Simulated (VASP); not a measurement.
Wanted: the native input for a VASP 6.6.1 run.

* Task: single point
* Functional: r2SCAN
* Potentials or basis: VASP PAW PBE potentials, release 64 (Pb_d, F)
* Cutoff: 520 eV
* k mesh: 8 × 8 × 8
* Occupations: gaussian, width 0.01 eV
* Spin: no spin polarisation
* Dipole correction: no
* Further INCAR settings: ALGO = Normal; EDIFF = 1e-07; NBANDS = 21

The system is PbF2.

```xyz
3
Lattice="0.0000 2.9604 3.0943 2.9604 0.0000 3.0943 2.9604 2.9604 0.0000" Properties=species:S:1:pos:R:3 pbc="T T T"
Pb    0.0000    0.0000    0.0000
F     1.4802    1.4802    1.5471
F     4.4407    4.4407    4.6414
```

This cell differs from its parent crystal: uniaxial z strain +4.5%.

The input as run:

POSCAR

```
PbF2
1.0
    0.0000000000      2.9604388914      3.0942507293
    2.9604388914      0.0000000000      3.0942507293
    2.9604388914      2.9604388914      0.0000000000
Pb F
1 2
Direct
    0.0000000000      0.0000000000      0.0000000000
    0.2500000000      0.2500000000      0.2500000000
    0.7500000000      0.7500000000      0.7500000000
```

INCAR.step1

```
SYSTEM = PbF2
  ALGO = Normal
  EDIFF = 1E-4
  ENCUT = 520
  GGA = PE
  ISMEAR = 0
  LASPH = .TRUE.
  LCHARG = .FALSE.
  LREAL = .FALSE.
  LWAVE = .TRUE.
  NBANDS = 21
  NELM = 100
  PREC = Accurate
  SIGMA = 0.01
```

INCAR.step2

```
SYSTEM = PbF2
  ALGO = Normal
  EDIFF = 1E-7
  ENCUT = 520
  ISIF = 2
  ISMEAR = 0
  ISTART = 1
  LASPH = .TRUE.
  LCHARG = .FALSE.
  LMIXTAU = .TRUE.
  LREAL = .FALSE.
  LWAVE = .FALSE.
  METAGGA = R2SCAN
  NBANDS = 21
  NELM = 100
  PREC = Accurate
  SIGMA = 0.01
```

KPOINTS

```
k-points
0
G
  8 8 8
  0 0 0
```

Potentials or basis: VASP PAW PBE potentials, release 64 (Pb_d, F).

The run is started by

```bash
$ cat potpaw_PBE.64/Pb_d/POTCAR potpaw_PBE.64/F/POTCAR > POTCAR
$ cp INCAR.step1 INCAR
$ mpirun -np 1 vasp_std > vasp.out
$ cp INCAR.step2 INCAR
$ mpirun -np 1 vasp_std > vasp.out
```

Results of the run:

```json
{
 "Pressure": "-3.2 GPa",
 "Band gap on the k mesh": "4.82 eV (least direct gap 5.03 eV)"
}
```

Caveat: the cell differs from its parent crystal (uniaxial z strain +4.5%); the cell stands under tension; the structure was generated, so it needn't be the stable form of PbF2; the PAW data sets were made with another functional, which shifts forces and pressure a little; spin-orbit coupling is left out, which moves the levels of the heavy elements.

Run time: 2.6 min on 1 thread of Intel(R) Xeon(R) Platinum 8488C (Sapphire Rapids) (shared host), peak memory 0.22 GiB.
